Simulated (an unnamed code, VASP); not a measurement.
## One calculation of C, two programs

```
C
1.0
     7.39800    0.00000    0.00000
    -3.69900    6.40686    0.00000
     0.00000    0.00000   13.00000
C
19
Direct
  0.99583 0.99791 0.07517
  0.21687 0.10844 0.07242
  0.00149 0.33399 0.07019
  0.22253 0.44430 0.07400
  0.00149 0.66750 0.07019
  0.22253 0.77823 0.07400
  0.32887 0.99913 0.07577
  0.55125 0.11052 0.08535
  0.32887 0.32973 0.07577
  0.55125 0.44074 0.08535
  0.33366 0.66683 0.07794
  0.55611 0.77806 0.08450
  0.66636 0.99978 0.08521
  0.88647 0.11040 0.07742
  0.67407 0.33703 0.07543
  0.89700 0.44850 0.06578
  0.66636 0.66658 0.08521
  0.88647 0.77607 0.07742
  0.60508 0.30254 0.18900
```

Alike in both runs: functional PBE; k mesh 2 × 2 × 1; occupations gaussian, width 0.02 eV; collinear spin.

The unnamed code relaxed the structure, and its values are those at the end. VASP's run is a single point on that final structure, the one shown.

|  | VASP | unnamed code |
| --- | --- | --- |
| version | VASP 6.6.1 | unnamed code |
| potentials or method | VASP PAW PBE potentials, release 64 (C) | scalar-relativistic, plane waves, PAW |
| plane-wave cutoff (eV) | 520 | 420 |
| valence electrons in the cell | 76 | 76 |

```csv
,VASP,unnamed code,unnamed code less VASP
rms of the force components (eV/Å),0.013,0.005,-0.0080
net moment per atom (μB),0.03,0.03,0.000
size of the moment on the site where the two differ most (μB),0.20,0.16,-0.040
```

Site moments also hang on the region over which each program counts them. The unnamed code's warnings: xc potential rough in thin density.

The k mesh is coarse, so the values compare programs but aren't converged.

Cost of the runs:

- unnamed code: 36 s of wall time on 2 threads of an AMD EPYC 9R45 (Zen 5), started by `dft run input.yaml --threads 2 --pin off --max-ram 5120MiB --backend cpu --events-out ev --progress --plain --runs-dir out`.

Each run was timed once on a shared host, so it is rough. The unnamed code's time covers its whole relaxation, of 11 steps. The unnamed code was a development build.
